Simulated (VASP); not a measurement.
# SnS2 in VASP: a series of runs

Runs on SnS2. Level: PBE+D3(BJ). Tasks: single point.

Program: VASP 6.6.1. These are calculated values, not measurements. Logs are shortened: lines on timing, memory, paths and dates and some standing lists are left out, and cuts for length are marked.

## Step 1: The cell of the first run

The cell holds a slab with vacuum, 3 atoms: a = 3.885 Å, b = 3.885 Å, c = 31.916 Å, α = 90.00°, β = 90.00°, γ = 120.00°.

## Step 2: Single point, PBE+D3(BJ)

File INCAR:

```
SYSTEM = SnS2
PREC     = Accurate       ! precision mode
ENCUT    = 400            ! plane-wave cutoff, eV
EDIFF    = 1E-6           ! SCF threshold, eV
ISMEAR   = 0              ! smearing method
SIGMA    = 0.02           ! smearing width, eV
LREAL    = .FALSE.        ! projectors in reciprocal space
LASPH    = .TRUE.         ! aspherical terms in the spheres
NELM     = 120            ! most SCF steps
ALGO     = Normal         ! electronic algorithm
ISIF     = 2              ! what is computed and relaxed
LWAVE    = .FALSE.        ! write WAVECAR
LCHARG   = .FALSE.        ! write CHGCAR
LDIPOL   = .TRUE.       
IDIPOL   = 3            
DIPOL    = 0.5 0.5 0.500
GGA      = PE             ! functional
IVDW     = 12             ! dispersion correction
NBANDS   = 20             ! bands
GGA_COMPAT= .FALSE.      
NELMDL   = -8
```

File KPOINTS:

```
regular mesh
0
G
  9 9 1
  0 0 0
```

File POSCAR:

```
SnS2
1.0
    3.8850000000      0.0000000000      0.0000000000
   -1.9425000000      3.3645086937      0.0000000000
    0.0000000000      0.0000000000     31.9155374534
S Sn
2 1
Direct
    0.0000000000      0.0000000000      0.4559292463
    0.6666666667      0.3333333333      0.5440994676
    0.3333333333      0.6666666667      0.5000146862
```

Potentials or basis: VASP PAW PBE potentials, release 64 (S, Sn_d).

The run is started by

```sh
cat potpaw_PBE.64/S/POTCAR potpaw_PBE.64/Sn_d/POTCAR > POTCAR
mpirun -np 1 vasp_std > vasp.out
```

OUTCAR:

```text
SYSTEM = SnS2
   PREC = Accurate
   ENCUT = 400
   EDIFF = 1E-6
   ISMEAR = 0
   LREAL = .FALSE.
   LASPH = .TRUE.
   NELM = 120
   ISIF = 2
   GGA = PE
   IVDW = 12
   NELMDL = -8
 IVDW          = 12

 ion  position               nearest neighbor table
   1  0.000  0.000  0.456-   3 2.65   3 2.65   3 2.65
   2  0.667  0.333  0.544-   3 2.65   3 2.65   3 2.65
   3  0.333  0.667  0.500-   2 2.65   2 2.65   2 2.65   1 2.65   1 2.65   1 2.65

  LATTYP: Found a hexagonal cell.
 ALAT       =     3.8850000000
 C/A-ratio  =     8.2150675556

  Lattice vectors:

 A1 = (   3.8850000000,   0.0000000000,   0.0000000000)
 A2 = (  -1.9425000000,   3.3645086937,   0.0000000000)
 A3 = (   0.0000000000,   0.0000000000,  31.9155374534)

Analysis of symmetry for initial positions (statically):
=====================================================================
 Subroutine PRICEL returns:
 Original cell was already a primitive cell.

 Routine SETGRP: Setting up the symmetry group for a
 hexagonal supercell.

 Subroutine GETGRP returns: Found 12 space group operations
 (whereof  6 operations were pure point group operations)
 out of a pool of 24 trial point group operations.

The static configuration has the point symmetry C_3v.
 The point group associated with its full space group is D_3d.

Analysis of symmetry for dynamics (positions and initial velocities):
=====================================================================
 Subroutine PRICEL returns:
 Original cell was already a primitive cell.

 Routine SETGRP: Setting up the symmetry group for a
 hexagonal supercell.

 Subroutine GETGRP returns: Found 12 space group operations
 (whereof  6 operations were pure point group operations)
 out of a pool of 24 trial point group operations.

The dynamic configuration has the point symmetry C_3v.
 The point group associated with its full space group is D_3d.

 Subroutine INISYM returns: Found 12 space group operations
 (whereof  6 operations are pure point group operations),
 and found     1 'primitive' translations

----------------------------------------------------------------------------------------

                                     Primitive cell

  volume of cell :     417.1717

  direct lattice vectors                    reciprocal lattice vectors
     3.885000000  0.000000000  0.000000000     0.257400257  0.148610108  0.000000000
    -1.942500000  3.364508694  0.000000000     0.000000000  0.297220216  0.000000000
     0.000000000  0.000000000 31.915537453     0.000000000  0.000000000  0.031332701

  length of vectors
     3.885000000  3.885000000 31.915537453     0.297220216  0.297220216  0.031332701

  position of ions in fractional coordinates (direct lattice)
     0.000000000  0.000000000  0.455929246
     0.666666667  0.333333333  0.544099468
     0.333333333  0.666666667  0.500014686

  ion indices of the primitive-cell ions
   primitive index   ion index
                 1           1
                 2           2
                 3           3

----------------------------------------------------------------------------------------

 KPOINTS: regular mesh

Automatic generation of k-mesh.
 Grid dimensions read from file:
 generate k-points for:    9    9    1

 Generating k-lattice:

  Cartesian coordinates                     Fractional coordinates (reciprocal lattice)
     0.028600029  0.016512234  0.000000000     0.111111111 -0.000000000  0.000000000
     0.000000000  0.033024468  0.000000000     0.000000000  0.111111111  0.000000000
     0.000000000  0.000000000  0.031332701     0.000000000  0.000000000  1.000000000

  Length of vectors
     0.033024468  0.033024468  0.031332701

  Shift w.r.t. Gamma in fractional coordinates (k-lattice)
     0.000000000  0.000000000  0.000000000

 Subroutine IBZKPT returns following result:
 ===========================================

 Found     12 irreducible k-points:

 Following reciprocal coordinates:
            Coordinates               Weight
  0.000000  0.000000  0.000000      1.000000
  0.111111 -0.000000  0.000000      6.000000
  0.222222 -0.000000  0.000000      6.000000
  0.333333 -0.000000  0.000000      6.000000
  0.444444 -0.000000  0.000000      6.000000
  0.111111  0.111111  0.000000      6.000000
  0.222222  0.111111  0.000000     12.000000
  0.333333  0.111111  0.000000     12.000000
  0.444444  0.111111  0.000000      6.000000
  0.222222  0.222222  0.000000      6.000000
  0.333333  0.222222  0.000000     12.000000
  0.333333  0.333333  0.000000      2.000000
   k-points           NKPTS =     12   k-points in BZ     NKDIM =     12   number of bands    NBANDS=     20
   number of dos      NEDOS =    301   number of ions     NIONS =      3
   total plane-waves  NPLWV = 164640
   dimension x,y,z NGX =    28 NGY =   28 NGZ =  210
   dimension x,y,z NGXF=    56 NGYF=   56 NGZF=  420
   ions per type =               2   1
   NGX,Y,Z   is equivalent  to a cutoff of  11.98, 11.98, 10.94 a.u.
   NGXF,Y,Z  is equivalent  to a cutoff of  23.96, 23.96, 21.88 a.u.
 SYSTEM =  SnS2
   PREC   = accura    normal or accurate (medium, high low for compatibility)
   ISTART =      0    job   : 0-new  1-cont  2-samecut
   ICHARG =      2    charge: 1-file 2-atom 10-const
   ISPIN  =      1    spin polarized calculation?
   LNONCOLLINEAR =      F non collinear calculations
   LSORBIT =      F    spin-orbit coupling
   LASPH  =      T    aspherical Exc in radial PAW
   ENCUT  =  400.0 eV  29.40 Ry    5.42 a.u.   6.34  6.34 52.05*2*pi/ulx,y,z
   NELM   =    120;   NELMIN=  2; NELMDL= -8     # of ELM steps
   EDIFF  = 0.1E-05   stopping-criterion for ELM
   LREAL  =      F    real-space projection
   EDIFFG = 0.1E-04   stopping-criterion for IOM
   NSW    =      0    number of steps for IOM
   IBRION =     -1    ionic relax: 0-MD 1-quasi-New 2-CG
   NFREE  =      0    steps in history (QN), initial steepest desc. (CG)
   ISIF   =      2    stress and relaxation
   ISYM   =      2    0-nonsym 1-usesym 2-fastsym
   POTIM  = 0.5000    time-step for ionic-motion
   TEBEG  =    0.0;   TEEND  =   0.0 temperature during run
   PSTRESS=    0.0 pullay stress
   NELECT =      26.0000    total number of electrons
   NUPDOWN=      -1.0000    fix difference up-down
   EMIN   =  10.00;   EMAX   =-10.00  energy-range for DOS
   EFERMI =   0.00;   METHOD = LEGACY
   ISMEAR =     0;   SIGMA  =   0.02  broadening in eV -4-tet -1-fermi 0-gaus
   EFERMI_NEDOS =   21; number of points for ismear=-14 and -15
   IALGO  =     38    algorithm
   IMIX   =      4    mixing-type and parameters
     AMIX     =   0.40;   BMIX     =  1.00
     AMIX_MAG =   1.60;   BMIX_MAG =  1.00
  volume/ion in A,a.u.               =     139.06       938.40
  Fermi-wavevector in a.u.,A,eV,Ry     =   0.649074  1.226572  5.732098  0.421297
  Thomas-Fermi vector in A             =   1.717913
   LORBIT       =      0    0 simple, 1 ext, 2 COOP (PROOUT), +10 PAW based schemes
   GGA     = PE    functional components
   LHFCALC =     F    Hartree Fock is set to
   AEXX    =    0.0000 exact exchange contribution
   IVDW    =    12    specifies the selected vdW correction
   LEPSILON=     F    determine dielectric tensor
   LRPA    =     F    only Hartree local field effects (RPA)
 non-spin polarized calculation
 Gauss-broadening in eV      SIGMA  =   0.02
  energy-cutoff  :      400.00
  volume of cell :      417.17
 maximum number of plane-waves:      7621
 NGX is ok and might be reduce to    28
   NGX = 13   NGY = 13   NGZ =105

 dipolmoment           0.000000      0.000000     -0.000000 electrons x Angstroem

 number of electron      25.9999998 magnetization

 dipolmoment           0.000000      0.000000      0.000107 electrons x Angstroem

 Free energy of the ion-electron system (eV)
  ---------------------------------------------------
  ext. energy  EPLUGINS =         0.00000000
  ---------------------------------------------------
  free energy    TOTEN  =       -13.07240392 eV

  energy without entropy =      -13.07240392  energy(sigma->0) =      -13.07240392

 E-fermi :  -4.9515     XC(G=0):  -2.0302

 val. band max:       -5.0749141117   @ k =   0.2222   0.2222   0.0000
 cond. band min:      -3.5282824160   @ k =   0.4444  -0.0000   0.0000
 fundamental gap:      1.5466316958
 Fermi energy:        -4.9514941436

 k-point     1 :       0.0000    0.0000    0.0000
  band No.  band energies     occupation
      1     -25.8021      2.00000
      2     -25.8021      2.00000
      3     -25.8003      2.00000
      4     -25.7673      2.00000
      5     -25.7673      2.00000
      6     -17.8529      2.00000
[... 12 lines left out ...]
     19       1.4498      0.00000
     20       1.8603      0.00000

 k-point     2 :       0.1111   -0.0000    0.0000
  band No.  band energies     occupation
      1     -25.8079      2.00000
      2     -25.8005      2.00000
      3     -25.7972      2.00000
      4     -25.7682      2.00000
      5     -25.7647      2.00000
      6     -17.7419      2.00000
[... 12 lines left out ...]
     19       1.6713      0.00000
     20       2.0407      0.00000

 k-point     3 :       0.2222   -0.0000    0.0000
  band No.  band energies     occupation
      1     -25.8229      2.00000
      2     -25.7982      2.00000
      3     -25.7906      2.00000
      4     -25.7690      2.00000
      5     -25.7560      2.00000
      6     -17.4226      2.00000
[... 12 lines left out ...]
     19       2.2391      0.00000
     20       2.5339      0.00000

 k-point     4 :       0.3333   -0.0000    0.0000
  band No.  band energies     occupation
      1     -25.8398      2.00000
      2     -25.7978      2.00000
      3     -25.7876      2.00000
      4     -25.7654      2.00000
      5     -25.7439      2.00000
      6     -16.9500      2.00000
[... 153 lines left out ...]
 k-point    11 :       0.3333    0.2222    0.0000
  band No.  band energies     occupation
      1     -25.8373      2.00000
      2     -25.8121      2.00000
      3     -25.7771      2.00000
      4     -25.7621      2.00000
      5     -25.7445      2.00000
      6     -16.2685      2.00000
[... 12 lines left out ...]
     19       3.5670      0.00000
     20       3.9489      0.00000

 k-point    12 :       0.3333    0.3333    0.0000
  band No.  band energies     occupation
      1     -25.8254      2.00000
      2     -25.8254      2.00000
      3     -25.7722      2.00000
      4     -25.7549      2.00000
      5     -25.7549      2.00000
      6     -15.9818      2.00000
[... 12 lines left out ...]
     19       3.6951      0.00000
     20       3.6955      0.00000

------------------------ aborting loop because EDIFF is reached ----------------------------------------

 vacuum level on the upper side and lower side of the slab       (xc-potential included)        -0.007        -0.008

 Edisp (eV)   -0.62258

 E8    (eV) :    -0.2732

  FORCE on cell =-STRESS in cart. coord.  units (eV):
  Direction    XX          YY          ZZ          XY          YZ          ZX
  --------------------------------------------------------------------------------------
  -------------------------------------------------------------------------------------
  Total      -3.39612    -3.39612    -0.07127     0.00000     0.00000    -0.00000
  in kB     -13.04303   -13.04303    -0.27372     0.00000     0.00000    -0.00000
  external pressure =       -8.79 kB  Pullay stress =        0.00 kB

 VOLUME and BASIS-vectors are now :
 -----------------------------------------------------------------------------
  energy-cutoff  :      400.00
  volume of cell :      417.17
      direct lattice vectors                 reciprocal lattice vectors
     3.885000000  0.000000000  0.000000000     0.257400257  0.148610108  0.000000000
    -1.942500000  3.364508694  0.000000000     0.000000000  0.297220216  0.000000000
     0.000000000  0.000000000 31.915537453     0.000000000  0.000000000  0.031332701

 POSITION                                       TOTAL-FORCE (eV/Angst)
 -----------------------------------------------------------------------------------
      0.00000      0.00000     14.55123        -0.000000      0.000000      0.015156
      1.94250      1.12150     17.36523         0.000000      0.000000     -0.015156
     -0.00000      2.24301     15.95824        -0.000000      0.000000     -0.000000
 -----------------------------------------------------------------------------------
    total drift:                               -0.000001      0.000000      0.018004

  FREE ENERGIE OF THE ION-ELECTRON SYSTEM (eV)
  ---------------------------------------------------
  free  energy   TOTEN  =       -13.6949792461 eV

  energy  without entropy=      -13.6949792461  energy(sigma->0) =      -13.69497925

 vacuum level on the upper side and lower side of the slab         1.861         1.860
```

It took 85 s on 1 thread of Intel Xeon Platinum 8259CL at 2.50GHz (Skylake/Cascade Lake), shared host; peak memory 0.4 GiB.

Results:

```
Free energy                : -13.6950 eV
Largest force              : 0.015 eV/Å
Band gap on the k mesh     : 1.55 eV (least direct gap 1.74 eV)
Dispersion energy per atom : -0.208 eV
```

Forces in eV/Å, atoms in the order of the input:
```
S    0.000  0.000  0.015
S    0.000  0.000 -0.015
Sn   0.000  0.000  0.000
```

Caveat: spin-orbit coupling is left out, which moves the levels of the heavy elements.

## Step 3: Single point, PBE+D3(BJ)

File INCAR:

```
PREC = Accurate ; ENCUT = 400
EDIFF = 1E-6 ; ISMEAR = 0
SIGMA = 0.02 ; LREAL = False
LASPH = True ; NELM = 120
ALGO = Normal ; ISIF = 2
LWAVE = False ; LCHARG = False
LDIPOL = True ; IDIPOL = 3
DIPOL = 0.5 0.5 0.500 ; GGA = PE
IVDW = 12 ; NBANDS = 20
GGA_COMPAT = False ; NELMDL = -8
```

File KPOINTS:

```
Automatic mesh
0
Gamma
  9 9 1
```

File POSCAR:

```
SnS2
1.0
    3.8850000000      0.0000000000      0.0000000000
   -1.9425000000      3.3645086937      0.0000000000
    0.0000000000      0.0000000000     31.9155374534
S Sn
2 1
Direct
    0.0000000000      0.0000000000      0.4535166283
    0.6666666667      0.3333333333      0.5465120856
    0.3333333333      0.6666666667      0.5000147042
```

Potentials or basis: VASP PAW PBE potentials, release 64 (S, Sn_d).

The run is started by

```sh
cat potpaw_PBE.64/S/POTCAR potpaw_PBE.64/Sn_d/POTCAR > POTCAR
mpirun -np 1 vasp_std > vasp.out
```

Wall time 86 s (1 thread of Intel Xeon Platinum 8259CL at 2.50GHz (Skylake/Cascade Lake), shared host); peak memory 0.41 GiB.

It converged, with:

```yaml
Free_energy: -13.6444 eV
Largest_force: 0.633 eV/Å
Band_gap_on_the_k_mesh: 1.49 eV (least direct gap 1.62 eV)
Dispersion_energy_per_atom: -0.204 eV
```

Forces on the atoms (eV/Å):
```
S    0.000  0.000  0.633
S    0.000  0.000 -0.633
Sn   0.000  0.000  0.000
```

Levels at points of the mesh, in eV from the valence-band top:
```csv
k point,band 10,band 11,band 12,band 13,band 14,band 15,band 16,band 17
"(0.00, 0.00, 0.00)",-0.44,-0.33,-0.12,-0.12,1.73,3.50,5.10,5.10
```

Caveat: spin-orbit coupling is left out, which moves the levels of the heavy elements.

(Part 1 of 2 ends here.)
